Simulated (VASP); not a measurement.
Here is a VASP 6.6.1 calculation.

Contents of POSCAR:

```
InP
1.0
    0.0000000000      2.7123113237      2.7123113237
    2.7123113237      0.0000000000      2.7123113237
    2.7123113237      2.7123113237      0.0000000000
In P
1 1
Direct
    0.0000000000      0.0000000000      0.0000000000
    0.5000000000      0.5000000000      0.5000000000
```

File INCAR.step1:

```
PREC = Accurate ; ENCUT = 520
EDIFF = 1E-5 ; ISMEAR = -1
SIGMA = 0.05 ; LREAL = False
LASPH = True ; NELM = 80
ALGO = Normal ; ISIF = 2
LWAVE = True ; GGA = PE
NBANDS = 16
```

The input INCAR.step2:

```
PREC = Accurate ; ENCUT = 520
EDIFF = 1E-7 ; ISMEAR = -1
SIGMA = 0.05 ; LREAL = False
LASPH = True ; NELM = 80
ALGO = Normal ; ISIF = 2
LWAVE = False ; LCHARG = True
GGA = PE ; LHFCALC = True
AEXX = 0.25 ; PRECFOCK = Normal
LELF = True ; LVHAR = True
ISTART = 1 ; NBANDS = 16
```

The input KPOINTS:

```
regular mesh
0
Gamma
  4 4 4
```

Potentials or basis: VASP PAW PBE potentials, release 64 (In_d, P).

Command:

```console
$ cat potpaw_PBE.64/In_d/POTCAR potpaw_PBE.64/P/POTCAR > POTCAR
$ cp INCAR.step1 INCAR
$ mpirun -np 1 vasp_std > vasp.out
$ cp INCAR.step2 INCAR
$ mpirun -np 1 vasp_std > vasp.out
```

Problem. What does it give for the band gap on the k mesh?

Solution. Zero (bands 9 and 10 overlap by 2.93 eV).

Problem. Estimate the pressure.

Solution. 2.6 GPa.

Caveat: the k points lie up to 0.50 Å⁻¹ apart, too coarse for converged energies and pressures of a metal; the PAW data sets were made with another functional, which shifts forces and pressure a little; spin-orbit coupling is left out, which moves the levels of the heavy elements.

The PBE0 single point behind this (2 atoms in its input) took 13 min of wall time on one MPI rank of AMD EPYC 9R45 (Zen 5). The host was shared, so the time is rough.
